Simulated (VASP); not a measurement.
Here is a VASP 6.6.1 calculation.

The input POSCAR:

```
Cu
1.0
    0.0000000000      1.8050015219      1.8050015219
    1.8050015219      0.0000000000      1.8050015219
    1.8050015219      1.8050015219      0.0000000000
Cu
1
Direct
    0.0000000000      0.0000000000      0.0000000000
```

INCAR.step1

```
PREC = Accurate
ENCUT = 660
ISMEAR = -1
SIGMA = 0.1
LREAL = False
LASPH = True
NELM = 120
NBANDS = 12
GGA = PE
ALGO = Normal
EDIFF = 1E-5
LWAVE = True
LCHARG = False
GGA_COMPAT = False
```

File INCAR.step2:

```
PREC = Accurate
ENCUT = 660
EDIFF = 1E-6
ISMEAR = -1
SIGMA = 0.1
LREAL = False
LASPH = True
NELM = 120
ALGO = Normal
ISIF = 2
LWAVE = False
LCHARG = False
METAGGA = R2SCAN
LMIXTAU = True
NBANDS = 12
ISTART = 1
GGA_COMPAT = False
```

File KPOINTS:

```
regular mesh
0
Gamma
  16 16 16
```

Potentials or basis: VASP PAW PBE potentials, release 64 (Cu).

Command:

```sh
$ cat potpaw_PBE.64/Cu/POTCAR > POTCAR
$ cp INCAR.step1 INCAR
$ mpirun -np 1 vasp_std > vasp.out
$ cp INCAR.step2 INCAR
$ mpirun -np 1 vasp_std > vasp.out
```

What does it give for the pressure?

-3.7 GPa.

Estimate the band gap on the k mesh.

zero (an odd number of electrons rules out a gap without spin polarisation).

Caveat: the cell stands under tension; the PAW data sets were made with another functional, which shifts forces and pressure a little.

The r2SCAN single point behind this took 2.2 min on one MPI rank of AMD EPYC (Zen 4). The host was shared with other jobs, which can slow a run.
